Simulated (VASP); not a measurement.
Set up this calculation in VASP 6.6.1, as the native input.

* Task: single point
* Functional: PBE
* Potentials or basis: VASP PAW PBE potentials, release 64 (Sc_sv, Al)
* Cutoff: 500 eV
* k mesh: 4 × 4 × 4
* Occupations: gaussian, width 0.1 eV
* Spin: collinear spin
* Starting moments: [1.0, 1.0, 0.0] μB
* Dipole correction: no
* Further INCAR settings: ALGO = Normal; EDIFF = 1e-06; NBANDS = 24

The structure of Sc2Al lies in POSCAR:

```
Sc2Al
1.0
    3.9515199701      0.0000000000      0.0000000000
    0.0000000000      3.9515199701      0.0000000000
    0.0000000000      0.0000000000      5.5879573305
Sc Al
2 1
Direct
    0.5000000000      0.5000000000      0.5000000000
    0.0000000000      0.0000000000      0.5000000000
    0.5000000000      0.5000000000      0.0000000000
```

The cell was generated, and may not be a known phase.

One way to write it, as run:

INCAR

```
PREC = Accurate
ENCUT = 500
EDIFF = 1E-6
ISMEAR = 0
SIGMA = 0.1
LREAL = F
LASPH = T
NELM = 200
ALGO = Normal
ISIF = 2
LWAVE = F
LCHARG = F
ISPIN = 2
MAGMOM = 1 1 0
LORBIT = 11
LMAXMIX = 4
GGA = PE
NBANDS = 24
GGA_COMPAT = F
```

KPOINTS

```
regular mesh
0
Gamma
  4 4 4
```

Potentials or basis: VASP PAW PBE potentials, release 64 (Sc_sv, Al).

Run with:

```bash
$ cat potpaw_PBE.64/Sc_sv/POTCAR potpaw_PBE.64/Al/POTCAR > POTCAR
$ mpirun -np 1 vasp_std > vasp.out
```

It gave:

* Pressure: -0.1 GPa
* Band gap on the k mesh: zero (filled and empty bands overlap)
* Net moment: 1.03 μB per cell
* Site moments: Sc +0.39, +0.37; Al +0.02 μB
* Valence electrons inside the program's atomic spheres: Sc 9.61, 9.46; Al 0.74

Caveat: the k points lie up to 0.40 Å⁻¹ apart, too coarse for converged energies and pressures of a metal.

Wall time 76 s on 1 thread of Intel Xeon 8481C, with other jobs on the host, peak memory 0.23 GiB.
